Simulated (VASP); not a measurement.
The system is ZnIn3.

```
Zn In
1.0
    -2.26111    2.26111    4.83421
     2.26111   -2.26111    4.83421
     2.26111    2.26111   -4.83421
Zn In
1 3
Cartesian
  0.0000 0.0000 0.0000
  0.0000 2.2611 2.4171
  2.2611 0.0000 2.4171
  0.0000 0.0000 4.8342
```

Base run:

| Quantity | Value |
| --- | --- |
| Program | VASP 6.6.1 |
| Functional | LDA |
| Potentials or basis | VASP PAW LDA potentials, release 64 (Zn, In_d) |
| Cutoff | 500 eV |
| k mesh | 5 × 5 × 5 |
| Occupations | fermi-dirac, width 0.05 eV |
| Spin | no spin polarisation |

Its results: band gap on the k mesh zero (an odd number of electrons rules out a gap without spin polarisation); pressure -4.2 GPa.

Question: The run is repeated on the same cell with these changes: k mesh from 5 × 5 × 5 to 4 × 4 × 4. What comes out?

Answer: Band gap on the k mesh zero (an odd number of electrons rules out a gap without spin polarisation); pressure -3.5 GPa.

Caveats: some runs use coarse meshes; spin-orbit coupling is left out, which moves the levels of the heavy elements; the cell stands under tension (at least some runs).

Of two timed runs behind this (LDA single point; inputs of 4 atoms), the shorter took 38 s of wall time and the longer 79 s, on one MPI rank of Intel Xeon (Emerald Rapids) or Intel Xeon 8481C. Launch command: `mpirun -np 1 vasp_std > vasp.out`. The hosts were shared with other jobs.
